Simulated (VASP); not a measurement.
Input of a VASP 6.6.1 run:

File INCAR:

```
ALGO     = Normal         # electronic algorithm
EDIFF    = 1E-6           # SCF threshold, eV
ENCUT    = 520            # plane-wave cutoff, eV
GGA      = PS             # functional
ISIF     = 2              # what is computed and relaxed
ISMEAR   = 0              # smearing method
ISPIN    = 2              # spin polarisation
KPAR     = 4            
LASPH    = T              # aspherical terms in the spheres
LCHARG   = T              # write CHGCAR
LMAXMIX  = 4              # l up to which the mixer works
LORBIT   = 11             # projections on sites
LREAL    = F              # projectors in reciprocal space
LVHAR    = T            
LWAVE    = F              # write WAVECAR
MAGMOM   = 1.28 1.28 0 0 0 0 # initial moments
NBANDS   = 49             # bands
NELM     = 150            # most SCF steps
PREC     = Accurate       # precision mode
SIGMA    = 0.1            # smearing width, eV
```

Contents of KPOINTS:

```
k-points
0
Gamma
  10 10 10
```

File POSCAR:

```
FeGe2
1.0
   -2.8415453795      2.8415453795      2.3946612213
    2.8415453795     -2.8415453795      2.3946612213
    2.8415453795      2.8415453795     -2.3946612213
Fe Ge
2 4
Direct
    0.7500000000      0.7500000000      0.0000000000
    0.2500000000      0.2500000000      0.0000000000
    0.1566207002      0.6566207002      0.8132414004
    0.3433792998      0.1566207002      0.5000000000
    0.6566207002      0.8433792998      0.5000000000
    0.8433792998      0.3433792998      0.1867585996
```

Potentials or basis: VASP PAW PBE potentials, release 64 (Fe, Ge_d).

Run with:

```console
$ cat potpaw_PBE.64/Fe/POTCAR potpaw_PBE.64/Ge_d/POTCAR > POTCAR
$ mpirun -np 4 vasp_std > vasp.out
```

Estimate the pressure.

11.1 GPa.

Estimate the largest force.

0.004 eV/Å.

Stress tensor (GPa, compression positive):
```
11.06  0.00  0.00
 0.00 11.06  0.00
 0.00  0.00 11.15
```

Caveat: the cell stands under pressure; the PAW data sets were made with another functional, which shifts forces and pressure a little.

The PBEsol single point behind this (6 atoms in its input) took 3.6 min (wall time) on 4 MPI ranks of AMD EPYC 7R43 (Zen 3). The host was shared with other jobs.
